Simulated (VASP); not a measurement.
# O (P6_3/mmc) in VASP: single point with PBEsol

Aim: the single point of O with PBEsol.

All numbers are computed with VASP 6.6.1; they aren't measurements. Logs are shortened: lines on timing, memory, paths and dates and some standing lists are left out, and cuts for length are marked.

## (1) The cell of the first run

It takes space group P6_3/mmc (No. 194, hexagonal). The conventional cell has a = 2.561 Å, b = 2.561 Å, c = 6.575 Å, α = 90.00°, β = 90.00°, γ = 120.00°. O (site symmetry 3m) has 1 O at 1.17 Å within 1.6 Å.

## (2) Single point, PBEsol

Input file INCAR:

```
SYSTEM = O
PREC = Accurate ; ENCUT = 600
EDIFF = 1E-6 ; ISMEAR = -1
SIGMA = 0.05 ; LREAL = .False.
LASPH = .True. ; NELM = 120
ALGO = Normal ; ISIF = 2
LWAVE = .False. ; LCHARG = .True.
GGA = PS ; LELF = .True.
LVHAR = .True. ; NBANDS = 20
GGA_COMPAT = .False.
```

Input file KPOINTS:

```
regular mesh
0
Gamma
  8 8 3
  0 0 0
```

Input file POSCAR:

```
O
1.0
    2.5610000000      0.0000000000      0.0000000000
   -1.2805000000      2.2178910591      0.0000000000
    0.0000000000      0.0000000000      6.5750000000
O
4
Direct
    0.3333333333      0.6666666667      0.1610000000
    0.6666666667      0.3333333333      0.6610000000
    0.3333333333      0.6666666667      0.3390000000
    0.6666666667      0.3333333333      0.8390000000
```

Potentials or basis: VASP PAW PBE potentials, release 64 (O).

The run is started by

```bash
> cat potpaw_PBE.64/O/POTCAR > POTCAR
> mpirun -np 1 vasp_std > vasp.out
```

OUTCAR:

```text
SYSTEM = O
   PREC = Accurate
   ENCUT = 600
   EDIFF = 1E-6
   ISMEAR = -1
   LREAL = .False.
   LASPH = .True.
   NELM = 120
   ISIF = 2
   GGA = PS

 ion  position               nearest neighbor table
   1  0.333  0.667  0.161-   3 1.17
   2  0.667  0.333  0.661-   4 1.17
   3  0.333  0.667  0.339-   1 1.17
   4  0.667  0.333  0.839-   2 1.17

  LATTYP: Found a hexagonal cell.
 ALAT       =     2.5610000000
 C/A-ratio  =     2.5673565014

  Lattice vectors:

 A1 = (   2.5610000000,   0.0000000000,   0.0000000000)
 A2 = (  -1.2805000000,   2.2178910591,   0.0000000000)
 A3 = (   0.0000000000,   0.0000000000,   6.5750000000)

Analysis of symmetry for initial positions (statically):
=====================================================================
 Subroutine PRICEL returns:
 Original cell was already a primitive cell.

 Routine SETGRP: Setting up the symmetry group for a
 hexagonal supercell.

 Subroutine GETGRP returns: Found 24 space group operations
 (whereof 12 operations were pure point group operations)
 out of a pool of 24 trial point group operations.

The static configuration has the point symmetry D_3d.
 The point group associated with its full space group is D_6h.

Analysis of symmetry for dynamics (positions and initial velocities):
=====================================================================
 Subroutine PRICEL returns:
 Original cell was already a primitive cell.

 Routine SETGRP: Setting up the symmetry group for a
 hexagonal supercell.

 Subroutine GETGRP returns: Found 24 space group operations
 (whereof 12 operations were pure point group operations)
 out of a pool of 24 trial point group operations.

The dynamic configuration has the point symmetry D_3d.
 The point group associated with its full space group is D_6h.

 Subroutine INISYM returns: Found 24 space group operations
 (whereof 12 operations are pure point group operations),
 and found     1 'primitive' translations

----------------------------------------------------------------------------------------

                                     Primitive cell

  volume of cell :      37.3461

  direct lattice vectors                    reciprocal lattice vectors
     2.561000000  0.000000000  0.000000000     0.390472472  0.225439387  0.000000000
    -1.280500000  2.217891059  0.000000000     0.000000000  0.450878773  0.000000000
     0.000000000  0.000000000  6.575000000     0.000000000  0.000000000  0.152091255

  length of vectors
     2.561000000  2.561000000  6.575000000     0.450878773  0.450878773  0.152091255

  position of ions in fractional coordinates (direct lattice)
     0.333333333  0.666666667  0.161000000
     0.666666667  0.333333333  0.661000000
     0.333333333  0.666666667  0.339000000
     0.666666667  0.333333333  0.839000000

  ion indices of the primitive-cell ions
   primitive index   ion index
                 1           1
                 2           2
                 3           3
                 4           4

----------------------------------------------------------------------------------------

 KPOINTS: regular mesh

Automatic generation of k-mesh.
 Grid dimensions read from file:
 generate k-points for:    8    8    3

 Generating k-lattice:

  Cartesian coordinates                     Fractional coordinates (reciprocal lattice)
     0.048809059  0.028179923  0.000000000     0.125000000  0.000000000  0.000000000
     0.000000000  0.056359847  0.000000000     0.000000000  0.125000000  0.000000000
     0.000000000  0.000000000  0.050697085     0.000000000  0.000000000  0.333333333

  Length of vectors
     0.056359847  0.056359847  0.050697085

  Shift w.r.t. Gamma in fractional coordinates (k-lattice)
     0.000000000  0.000000000  0.000000000

 Subroutine IBZKPT returns following result:
 ===========================================

 Found     20 irreducible k-points:

 Following reciprocal coordinates:
            Coordinates               Weight
  0.000000  0.000000  0.000000      1.000000
  0.125000  0.000000  0.000000      6.000000
  0.250000  0.000000  0.000000      6.000000
  0.375000  0.000000  0.000000      6.000000
  0.500000  0.000000  0.000000      3.000000
  0.125000  0.125000  0.000000      6.000000
[... 12 lines left out ...]
  0.250000  0.250000  0.333333     12.000000
  0.375000  0.250000  0.333333     12.000000
   k-points           NKPTS =     20   k-points in BZ     NKDIM =     20   number of bands    NBANDS=     20
   number of dos      NEDOS =    301   number of ions     NIONS =      4
   total plane-waves  NPLWV =  21600
   dimension x,y,z NGX =    20 NGY =   20 NGZ =   54
   dimension x,y,z NGXF=    40 NGYF=   40 NGZF=  108
   ions per type =               4
   NGX,Y,Z   is equivalent  to a cutoff of  12.98, 12.98, 13.65 a.u.
   NGXF,Y,Z  is equivalent  to a cutoff of  25.97, 25.97, 27.31 a.u.
 SYSTEM =  O
   PREC   = accura    normal or accurate (medium, high low for compatibility)
   ISTART =      0    job   : 0-new  1-cont  2-samecut
   ICHARG =      2    charge: 1-file 2-atom 10-const
   ISPIN  =      1    spin polarized calculation?
   LNONCOLLINEAR =      F non collinear calculations
   LSORBIT =      F    spin-orbit coupling
   LASPH  =      T    aspherical Exc in radial PAW
   ENCUT  =  600.0 eV  44.10 Ry    6.64 a.u.   5.11  5.11 13.13*2*pi/ulx,y,z
   NELM   =    120;   NELMIN=  2; NELMDL= -5     # of ELM steps
   EDIFF  = 0.1E-05   stopping-criterion for ELM
   LREAL  =      F    real-space projection
   EDIFFG = 0.1E-04   stopping-criterion for IOM
   NSW    =      0    number of steps for IOM
   IBRION =     -1    ionic relax: 0-MD 1-quasi-New 2-CG
   NFREE  =      0    steps in history (QN), initial steepest desc. (CG)
   ISIF   =      2    stress and relaxation
   ISYM   =      2    0-nonsym 1-usesym 2-fastsym
   POTIM  = 0.5000    time-step for ionic-motion
   TEBEG  =    0.0;   TEEND  =   0.0 temperature during run
   PSTRESS=    0.0 pullay stress
   NELECT =      24.0000    total number of electrons
   NUPDOWN=      -1.0000    fix difference up-down
   EMIN   =  10.00;   EMAX   =-10.00  energy-range for DOS
   EFERMI =   0.00;   METHOD = LEGACY
   ISMEAR =    -1;   SIGMA  =   0.05  broadening in eV -4-tet -1-fermi 0-gaus
   EFERMI_NEDOS =   21; number of points for ismear=-14 and -15
   IALGO  =     38    algorithm
   IMIX   =      4    mixing-type and parameters
     AMIX     =   0.40;   BMIX     =  1.00
     AMIX_MAG =   1.60;   BMIX_MAG =  1.00
  volume/ion in A,a.u.               =       9.34        63.01
  Fermi-wavevector in a.u.,A,eV,Ry     =   1.412744  2.669699 27.155119  1.995845
  Thomas-Fermi vector in A             =   2.534461
   LORBIT       =      0    0 simple, 1 ext, 2 COOP (PROOUT), +10 PAW based schemes
   GGA     = PS    functional components
   LHFCALC =     F    Hartree Fock is set to
   AEXX    =    0.0000 exact exchange contribution
   IVDW    =     0    specifies the selected vdW correction
   LEPSILON=     F    determine dielectric tensor
   LRPA    =     F    only Hartree local field effects (RPA)
 non-spin polarized calculation
  energy-cutoff  :      600.00
  volume of cell :       37.35
 maximum number of plane-waves:      1257
   NGX = 11   NGY = 11   NGZ = 27

 number of electron      24.0000001 magnetization

 Free energy of the ion-electron system (eV)
  ---------------------------------------------------
  ext. energy  EPLUGINS =         0.00000000
  ---------------------------------------------------
  free energy    TOTEN  =       -19.92869621 eV

  energy without entropy =      -19.90242033  energy(sigma->0) =      -19.91555827

 E-fermi :   2.2884     XC(G=0): -10.8475

 val. band max:        2.2878517458   @ k =   0.1250   0.1250   0.0000
 cond. band min:       2.2943252103   @ k =   0.1250   0.1250   0.3333
 fundamental gap:      0.0064734645
 Fermi energy:         2.2883694031

 k-point     1 :       0.0000    0.0000    0.0000
  band No.  band energies     occupation
      1     -26.6922      2.00000
      2     -26.5534      2.00000
      3     -13.6549      2.00000
      4     -11.7310      2.00000
      5      -7.8743      2.00000
      6      -4.8259      2.00000
[... 12 lines left out ...]
     19      17.5904      0.00000
     20      18.1339      0.00000

 k-point     2 :       0.1250    0.0000    0.0000
  band No.  band energies     occupation
      1     -26.5807      2.00000
      2     -26.4514      2.00000
      3     -13.4443      2.00000
      4     -11.6189      2.00000
      5      -7.7959      2.00000
      6      -5.0748      2.00000
[... 12 lines left out ...]
     19      17.8478      0.00000
     20      18.2096      0.00000

 k-point     3 :       0.2500    0.0000    0.0000
  band No.  band energies     occupation
      1     -26.2998      2.00000
      2     -26.1970      2.00000
      3     -12.8742      2.00000
      4     -11.3562      2.00000
      5      -7.6830      2.00000
      6      -6.0900      2.00000
[... 12 lines left out ...]
     19      18.3634      0.00000
     20      18.3832      0.00000

 k-point     4 :       0.3750    0.0000    0.0000
  band No.  band energies     occupation
      1     -25.9971      2.00000
      2     -25.9328      2.00000
      3     -12.1528      2.00000
      4     -11.1515      2.00000
      5      -7.8001      2.00000
      6      -7.1924      2.00000
[... 337 lines left out ...]
 k-point    19 :       0.2500    0.2500    0.3333
  band No.  band energies     occupation
      1     -25.8570      2.00000
      2     -25.8348      2.00000
      3     -11.6572      2.00000
      4     -11.3111      2.00000
      5      -7.2746      2.00000
      6      -6.9870      2.00000
[... 12 lines left out ...]
     19      18.3046      0.00000
     20      18.4976      0.00000

 k-point    20 :       0.3750    0.2500    0.3333
  band No.  band energies     occupation
      1     -25.7630      2.00000
      2     -25.7547      2.00000
      3     -11.3808      2.00000
      4     -11.2500      2.00000
      5      -7.1250      2.00000
      6      -6.9963      2.00000
[... 12 lines left out ...]
     19      18.6320      0.00000
     20      18.7868      0.00000

------------------------ aborting loop because EDIFF is reached ----------------------------------------

  FORCE on cell =-STRESS in cart. coord.  units (eV):
  Direction    XX          YY          ZZ          XY          YZ          ZX
  --------------------------------------------------------------------------------------
  -------------------------------------------------------------------------------------
  Total       -1.2795439     -1.2795439     14.4366511      0.0000000     -0.0000000      0.0000000
  in kB      -54.8934105    -54.8934105    619.3433752      0.0000000     -0.0000000      0.0000000
  external PRESSURE =     169.8521847 kB  Pullay stress =       0.0000000 kB

 VOLUME and BASIS-vectors are now :
 -----------------------------------------------------------------------------
  energy-cutoff  :      600.00
  volume of cell :       37.35
      direct lattice vectors                 reciprocal lattice vectors
     2.561000000  0.000000000  0.000000000     0.390472472  0.225439387  0.000000000
    -1.280500000  2.217891059  0.000000000     0.000000000  0.450878773  0.000000000
     0.000000000  0.000000000  6.575000000     0.000000000  0.000000000  0.152091255

 POSITION                                       TOTAL-FORCE (eV/Angst)
 -----------------------------------------------------------------------------------
     -0.00000      1.47859      1.05858         0.000000      0.000000     -4.568866
      1.28050      0.73930      4.34608         0.000000      0.000000     -4.568866
     -0.00000      1.47859      2.22892        -0.000000     -0.000000      4.568866
      1.28050      0.73930      5.51642        -0.000000      0.000000      4.568866
 -----------------------------------------------------------------------------------
    total drift:                               -0.000000      0.000000      0.000000

  FREE ENERGIE OF THE ION-ELECTRON SYSTEM (eV)
  ---------------------------------------------------
  free  energy   TOTEN  =       -19.9286962076 eV

  energy  without entropy=      -19.9024203251  energy(sigma->0) =      -19.91555827
```

Wall time 21 s (1 thread of Intel Xeon (Emerald Rapids), shared host); peak memory 0.15 GiB.

What came out:

* Free energy: -19.9287 eV
* Pressure: 17.0 GPa
* Largest force: 4.569 eV/Å
* Band gap on the k mesh: zero (bands 12 and 13 overlap by 1.89 eV)

Forces on the atoms (eV/Å):
```
O    0.000  0.000 -4.569
O    0.000  0.000 -4.569
O    0.000  0.000  4.569
O    0.000  0.000  4.569
```

Levels at points of the mesh, in eV from the Fermi level:
| k point | band 9 | band 10 | band 11 | band 12 | band 13 | band 14 | band 15 | band 16 |
| --- | --- | --- | --- | --- | --- | --- | --- | --- |
| (0.00, 0.00, 0.00) | -6.14 | -6.14 | 1.07 | 1.07 | 1.35 | 1.35 | 8.41 | 9.88 |
| (0.50, 0.00, 0.00) | -7.03 | -6.83 | -2.30 | -1.48 | 0.29 | 0.94 | 10.81 | 11.70 |

Caveat: the standard files for N, O and F lose accuracy on very short bonds; spin is off for a triplet molecule; the stress differs along the axes, from -5 to 62 GPa; this functional lacks dispersion, which holds the molecules together, so the pressure and a relaxed volume are unreliable; the PAW data sets were made with another functional, which shifts forces and pressure a little.
